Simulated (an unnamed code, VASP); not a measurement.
## ScHg in VASP and in the unnamed code

```
Sc Hg
1.0
     3.48000    0.00000    0.00000
     0.00000    3.48000    0.00000
     0.00000    0.00000    3.48000
Sc Hg
1 1
Direct
  0.48500 0.48500 0.48500
  0.01500 0.01500 0.01500
```

Change from the starting cell: shortest bond scaled by 0.94, LAPW.

Alike in both runs: task single point; functional PBEsol; k mesh 9 × 9 × 9; occupations fermi-dirac, width 0.05 eV; no spin polarisation.

```csv
,VASP,unnamed code
version,VASP 6.6.1,unnamed code
potentials or method,"VASP PAW PBE potentials, release 64 (Sc_sv, Hg), cutoff 520 eV","all-electron LAPW, scalar-relativistic"
```

```tsv
	VASP	unnamed code	unnamed code less VASP
pressure (GPa)	0.0	-0.1	-0.17
traceless stress, the component that is largest in VASP (GPa)	0.49	0.48	-0.013
rms of the force components (eV/Å)	0.297	0.291	-0.0058
```

VASP's potentials were made for PBE, not for PBEsol. Atom by atom the forces differ by 0.006 eV/Å (rms over components). The unnamed code ran all-electron here, and VASP with PAW potentials.

Neither program's run includes spin-orbit coupling.

How long it took:

|  | VASP | unnamed code |
| --- | --- | --- |
| wall time | not given | 47 s |
| run on | 1 core | 1 thread |
| processor | Intel Xeon Platinum 8488C (Sapphire Rapids) | Arm Neoverse V1 |
| launch command | `mpirun -np 1 vasp_std > vasp.out` | `dft run input.yaml --threads 1 --pin off --max-ram 2048MiB --backend cpu --events-out ev --progress --plain --runs-dir out` |

Each time is that of a single run on a host shared with other jobs, which can slow it. A run may also have computed things that aren't shown. The unnamed code was a development build. These times show the scale of the cost.
